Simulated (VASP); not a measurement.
# GeSe (Pnma) in VASP: a series of runs

Aim: see how the results for GeSe move with the level of theory and the settings. Levels: PBE+D3(BJ), PBE. Tasks: single point.

All numbers are computed with VASP 6.6.1; they aren't measurements. Logs are shortened: lines on timing, memory, paths and dates and some standing lists are left out, and cuts for length are marked.

## 1. The cell of the first run

The structure is orthorhombic, space group Pnma (No. 62). Conventional cell: a = 10.963 Å, b = 3.879 Å, c = 4.427 Å, α = 90.00°, β = 90.00°, γ = 90.00°. Within 3.5 Å of Se (site symmetry m) lie 6 Ge at 2.58 to 3.41 Å. Within 3.5 Å of Ge (site symmetry m) lie 6 Se at 2.58 to 3.41 Å and 2 Ge at 3.47 Å.

## 2. Single point, PBE+D3(BJ)

INCAR

```
SYSTEM = GeSe
PREC = Accurate
ENCUT = 500
EDIFF = 1E-6
ISMEAR = -1
SIGMA = 0.05
LREAL = .FALSE.
LASPH = .TRUE.
NELM = 120
ALGO = Normal
ISIF = 2
LWAVE = .FALSE.
LCHARG = .FALSE.
GGA = PE
IVDW = 12
NBANDS = 50
GGA_COMPAT = .FALSE.
```

KPOINTS

```
Automatic mesh
0
G
  3 7 6
  0 0 0
```

POSCAR

```
GeSe
1.0
   10.9628360568      0.0000000000      0.0000000000
    0.0000000000      3.8792955953      0.0000000000
    0.0000000000      0.0000000000      4.4268182951
Se Ge
4 4
Direct
    0.1456875438      0.2500000000      0.5006947601
    0.6456875438      0.2500000000      0.9993052399
    0.3543124562      0.7500000000      0.0006947601
    0.8543124562      0.7500000000      0.4993052399
    0.8769234208      0.2500000000      0.1115174717
    0.3769234208      0.2500000000      0.3884825283
    0.6230765792      0.7500000000      0.6115174717
    0.1230765792      0.7500000000      0.8884825283
```

Potentials or basis: VASP PAW PBE potentials, release 64 (Se, Ge_d).

Started as:

```bash
$ cat potpaw_PBE.64/Se/POTCAR potpaw_PBE.64/Ge_d/POTCAR > POTCAR
$ mpirun -np 1 vasp_std > vasp.out
```

OUTCAR:

```text
SYSTEM = GeSe
   PREC = Accurate
   ENCUT = 500
   EDIFF = 1E-6
   ISMEAR = -1
   LREAL = .FALSE.
   LASPH = .TRUE.
   NELM = 120
   ISIF = 2
   GGA = PE
   IVDW = 12
 IVDW          = 12

 ion  position               nearest neighbor table
   1  0.146  0.250  0.501-   6 2.58   8 2.60   8 2.60
   2  0.646  0.250  0.999-   5 2.58   7 2.60   7 2.60
   3  0.354  0.750  0.001-   8 2.58   6 2.60   6 2.60
   4  0.854  0.750  0.499-   7 2.58   5 2.60   5 2.60
   5  0.877  0.250  0.112-   2 2.58   4 2.60   4 2.60
   6  0.377  0.250  0.388-   1 2.58   3 2.60   3 2.60
   7  0.623  0.750  0.612-   4 2.58   2 2.60   2 2.60
   8  0.123  0.750  0.888-   3 2.58   1 2.60   1 2.60

  LATTYP: Found a simple orthorhombic cell.
 ALAT       =     3.8792955953
 B/A-ratio  =     1.1411397215
 C/A-ratio  =     2.8259862615

  Lattice vectors:

 A1 = (   0.0000000000,   3.8792955953,   0.0000000000)
 A2 = (   0.0000000000,   0.0000000000,   4.4268182951)
 A3 = (  10.9628360568,   0.0000000000,   0.0000000000)

Analysis of symmetry for initial positions (statically):
=====================================================================
 Subroutine PRICEL returns:
 Original cell was already a primitive cell.

 Routine SETGRP: Setting up the symmetry group for a
 simple orthorhombic supercell.

 Subroutine GETGRP returns: Found  8 space group operations
 (whereof  2 operations were pure point group operations)
 out of a pool of  8 trial point group operations.

The static configuration has the point symmetry S_2 .
 The point group associated with its full space group is D_2h.

Analysis of symmetry for dynamics (positions and initial velocities):
=====================================================================
 Subroutine PRICEL returns:
 Original cell was already a primitive cell.

 Routine SETGRP: Setting up the symmetry group for a
 simple orthorhombic supercell.

 Subroutine GETGRP returns: Found  8 space group operations
 (whereof  2 operations were pure point group operations)
 out of a pool of  8 trial point group operations.

The dynamic configuration has the point symmetry S_2 .
 The point group associated with its full space group is D_2h.

 Subroutine INISYM returns: Found  8 space group operations
 (whereof  2 operations are pure point group operations),
 and found     1 'primitive' translations

[... 109 lines left out ...]
   NSW    =      0    number of steps for IOM
   IBRION =     -1    ionic relax: 0-MD 1-quasi-New 2-CG
   NFREE  =      0    steps in history (QN), initial steepest desc. (CG)
   ISIF   =      2    stress and relaxation
   ISYM   =      2    0-nonsym 1-usesym 2-fastsym
   POTIM  = 0.5000    time-step for ionic-motion
   TEBEG  =    0.0;   TEEND  =   0.0 temperature during run
   PSTRESS=    0.0 pullay stress
   NELECT =      80.0000    total number of electrons
   NUPDOWN=      -1.0000    fix difference up-down
   EMIN   =  10.00;   EMAX   =-10.00  energy-range for DOS
   EFERMI =   0.00;   METHOD = LEGACY
   ISMEAR =    -1;   SIGMA  =   0.05  broadening in eV -4-tet -1-fermi 0-gaus
   EFERMI_NEDOS =   21; number of points for ismear=-14 and -15
   IALGO  =     38    algorithm
   IMIX   =      4    mixing-type and parameters
     AMIX     =   0.40;   BMIX     =  1.00
     AMIX_MAG =   1.60;   BMIX_MAG =  1.00
  volume/ion in A,a.u.               =      23.53       158.81
  Fermi-wavevector in a.u.,A,eV,Ry     =   1.230785  2.325847 20.610550  1.514833
  Thomas-Fermi vector in A             =   2.365620
   LORBIT       =      0    0 simple, 1 ext, 2 COOP (PROOUT), +10 PAW based schemes
   GGA     = PE    functional components
   LHFCALC =     F    Hartree Fock is set to
   AEXX    =    0.0000 exact exchange contribution
   IVDW    =    12    specifies the selected vdW correction
   LEPSILON=     F    determine dielectric tensor
   LRPA    =     F    only Hartree local field effects (RPA)
 non-spin polarized calculation
  energy-cutoff  :      500.00
  volume of cell :      188.26
 maximum number of plane-waves:      4811
 NGX is ok and might be reduce to    80
   NGX = 39   NGY = 15   NGZ = 17

 number of electron      80.0000071 magnetization

 Free energy of the ion-electron system (eV)
  ---------------------------------------------------
  ext. energy  EPLUGINS =         0.00000000
  ---------------------------------------------------
  free energy    TOTEN  =       -33.85318584 eV

  energy without entropy =      -33.85316360  energy(sigma->0) =      -33.85317472

 E-fermi :   4.4852     XC(G=0):  -9.8196

 val. band max:        4.1224639504   @ k =   0.0000   0.0000   0.3333
 cond. band min:       4.8437428058   @ k =   0.0000   0.0000   0.0000
 fundamental gap:      0.7212788554
 Fermi energy:         4.4851758666

 k-point     1 :       0.0000    0.0000    0.0000
  band No.  band energies     occupation
      1     -20.4436      2.00000
      2     -20.4417      2.00000
      3     -20.4408      2.00000
      4     -20.4395      2.00000
      5     -20.4393      2.00000
      6     -20.4393      2.00000
[... 1261 lines left out ...]
     49       9.0543      0.00000
     50       9.4447      0.00000

 [... further k-points ...]

------------------------ aborting loop because EDIFF is reached ----------------------------------------

 Edisp (eV)   -2.86291

 E8    (eV) :    -1.2305

  FORCE on cell =-STRESS in cart. coord.  units (eV):
  Direction    XX          YY          ZZ          XY          YZ          ZX
  --------------------------------------------------------------------------------------
  -------------------------------------------------------------------------------------
  Total       0.03241    -0.01712    -0.01339     0.00000     0.00000     0.00000
  in kB       0.27580    -0.14566    -0.11399     0.00000     0.00000     0.00000
  external pressure =        0.01 kB  Pullay stress =        0.00 kB

 VOLUME and BASIS-vectors are now :
 -----------------------------------------------------------------------------
  energy-cutoff  :      500.00
  volume of cell :      188.26
      direct lattice vectors                 reciprocal lattice vectors
    10.962836057  0.000000000  0.000000000     0.091217272  0.000000000  0.000000000
     0.000000000  3.879295595  0.000000000     0.000000000  0.257778758  0.000000000
     0.000000000  0.000000000  4.426818295     0.000000000  0.000000000  0.225895877

 POSITION                                       TOTAL-FORCE (eV/Angst)
 -----------------------------------------------------------------------------------
      1.59715      0.96982      2.21648        -0.018784      0.000000     -0.016491
      7.07857      0.96982      4.42374        -0.018784     -0.000000      0.016491
      3.88427      2.90947      0.00308         0.018784      0.000000     -0.016491
      9.36569      2.90947      2.21033         0.018784      0.000000      0.016491
      9.61357      0.96982      0.49367         0.005895      0.000000     -0.009912
      4.13215      0.96982      1.71974         0.005895      0.000000      0.009912
      6.83069      2.90947      2.70708        -0.005895      0.000000     -0.009912
      1.34927      2.90947      3.93315        -0.005895     -0.000000      0.009912
 -----------------------------------------------------------------------------------
    total drift:                               -0.000000     -0.000000      0.000000

  FREE ENERGIE OF THE ION-ELECTRON SYSTEM (eV)
  ---------------------------------------------------
  free  energy   TOTEN  =       -36.7160945754 eV

  energy  without entropy=      -36.7160723348  energy(sigma->0) =      -36.71608346
```

OSZICAR:

```text
N       E                     dE             d eps       ncg     rms          rms(c)
DAV:   1     0.893231262252E+03    0.89323E+03   -0.35595E+04  4052   0.331E+03
DAV:   2     0.142497355922E+03   -0.75073E+03   -0.71747E+03  3200   0.916E+02
DAV:   3    -0.203632764884E+02   -0.16286E+03   -0.15507E+03  3694   0.220E+02
DAV:   4    -0.338076997580E+02   -0.13444E+02   -0.13221E+02  3824   0.695E+01
DAV:   5    -0.342148859699E+02   -0.40719E+00   -0.40509E+00  3732   0.126E+01    0.660E+00
DAV:   6    -0.338625878323E+02    0.35230E+00   -0.64181E-01  4444   0.450E+00    0.409E+00
DAV:   7    -0.338551826799E+02    0.74052E-02   -0.29505E-01  4132   0.196E+00    0.115E+00
DAV:   8    -0.338527062071E+02    0.24765E-02   -0.29739E-02  4286   0.133E+00    0.227E-01
DAV:   9    -0.338530976161E+02   -0.39141E-03   -0.43596E-03  3898   0.497E-01    0.816E-02
DAV:  10    -0.338531596630E+02   -0.62047E-04   -0.39645E-04  3628   0.101E-01    0.321E-02
DAV:  11    -0.338531901879E+02   -0.30525E-04   -0.58340E-05  4036   0.520E-02    0.133E-02
DAV:  12    -0.338531853555E+02    0.48325E-05   -0.11471E-05  3218   0.186E-02    0.329E-03
DAV:  13    -0.338531858426E+02   -0.48712E-06   -0.25209E-06  2758   0.886E-03
   1 F= -.36716095E+02 E0= -.36716083E+02  d E =-.222406E-04
```

stdout:

```text
POSCAR found type information on POSCAR SeGe
 POSCAR found :  2 types and       8 ions
 scaLAPACK will be used
 LDA part: xc-table for (Slater+PW92), standard interpolation
 POSCAR, INCAR and KPOINTS ok, starting setup
 FFT: planning ... GRIDC
 FFT: planning ... GRID_SOFT
 FFT: planning ... GRID
 WAVECAR not read
 entering main loop
```

It took 4.1 min on 1 thread of Oxide Virtual Turin-like, shared host; peak memory 0.35 GiB.

What came out:

```yaml
Free_energy: -36.7161 eV
Pressure: 0.0 GPa
Largest_force: 0.025 eV/Å
Band_gap_on_the_k_mesh: 0.72 eV (least direct gap 0.90 eV)
Dispersion_energy_per_atom: -0.358 eV
```

Forces on the atoms (eV/Å):
```
Se  -0.019  0.000 -0.016
Se  -0.019  0.000  0.016
Se   0.019  0.000 -0.016
Se   0.019  0.000  0.016
Ge   0.006  0.000 -0.010
Ge   0.006  0.000  0.010
Ge  -0.006  0.000 -0.010
Ge  -0.006  0.000  0.010
```

Levels at points of the mesh, in eV from the valence-band top:
```
           k point  band 38  band 39  band 40  band 41  band 42  band 43
(0.00, 0.00, 0.00)    -1.06    -0.81    -0.18     0.72     2.65     2.67
(0.00, 0.00, 0.50)    -0.96    -0.39    -0.39     1.24     1.24     1.95
```

## 3. Single point, PBE

This run uses another cell than the first one, of 23.92 Å³/atom.

INCAR

```
PREC     = Accurate       # precision mode
ENCUT    = 500            # plane-wave cutoff, eV
EDIFF    = 1E-6           # SCF threshold, eV
ISMEAR   = -1             # smearing method
SIGMA    = 0.05           # smearing width, eV
LREAL    = F              # projectors in reciprocal space
LASPH    = T              # aspherical terms in the spheres
NELM     = 120            # most SCF steps
ALGO     = Normal         # electronic algorithm
ISIF     = 2              # what is computed and relaxed
LWAVE    = F              # write WAVECAR
LCHARG   = F              # write CHGCAR
GGA      = PE             # functional
NBANDS   = 50             # bands
GGA_COMPAT= F
```

KPOINTS

```
Automatic mesh
0
Gamma
  3 7 6
```

POSCAR

```
GeSe
1.0
   11.0016223539      0.0000000000      0.0000000000
    0.0000000000      3.8949209817      0.0000000000
    0.0000000000      0.0000000000      4.4659041622
Se Ge
4 4
Direct
    0.1480000000      0.2500000000      0.5030000000
    0.6480000000      0.2500000000      0.9970000000
    0.3520000000      0.7500000000      0.0030000000
    0.8520000000      0.7500000000      0.4970000000
    0.8790000000      0.2500000000      0.1060000000
    0.3790000000      0.2500000000      0.3940000000
    0.6210000000      0.7500000000      0.6060000000
    0.1210000000      0.7500000000      0.8940000000
```

Potentials or basis: VASP PAW PBE potentials, release 64 (Se, Ge_d).

Started as:

```bash
$ cat potpaw_PBE.64/Se/POTCAR potpaw_PBE.64/Ge_d/POTCAR > POTCAR
$ mpirun -np 1 vasp_std > vasp.out
```

It took 4.5 min on 1 thread of Oxide Virtual Turin-like, shared host; peak memory 0.36 GiB.

The run converged. Its results:

| Item | Value |
| --- | --- |
| Free energy | -33.8476 eV |
| Pressure | -0.2 GPa |
| Largest force | 0.207 eV/Å |
| Band gap on the k mesh | 0.75 eV (least direct gap 0.83 eV) |

Forces on the atoms (eV/Å):
```
Se  -0.043  0.000  0.158
Se  -0.043  0.000 -0.158
Se   0.043  0.000  0.158
Se   0.043  0.000 -0.158
Ge  -0.104  0.000  0.178
Ge  -0.104  0.000 -0.178
Ge   0.104  0.000  0.178
Ge   0.104  0.000 -0.178
```

Stress tensor (GPa, compression positive):
```
 0.24  0.00  0.00
 0.00 -0.36  0.00
 0.00  0.00 -0.62
```

Levels at points of the mesh, in eV from the valence-band top:
| k point | band 37 | band 38 | band 39 | band 40 | band 41 | band 42 | band 43 | band 44 |
| --- | --- | --- | --- | --- | --- | --- | --- | --- |
| (0.00, 0.00, 0.00) | -1.19 | -1.01 | -0.72 | -0.08 | 0.75 | 2.70 | 2.77 | 2.83 |
| (0.00, 0.00, 0.50) | -0.95 | -0.95 | -0.38 | -0.38 | 1.34 | 1.34 | 1.97 | 1.97 |

A k mesh can miss the band edges.
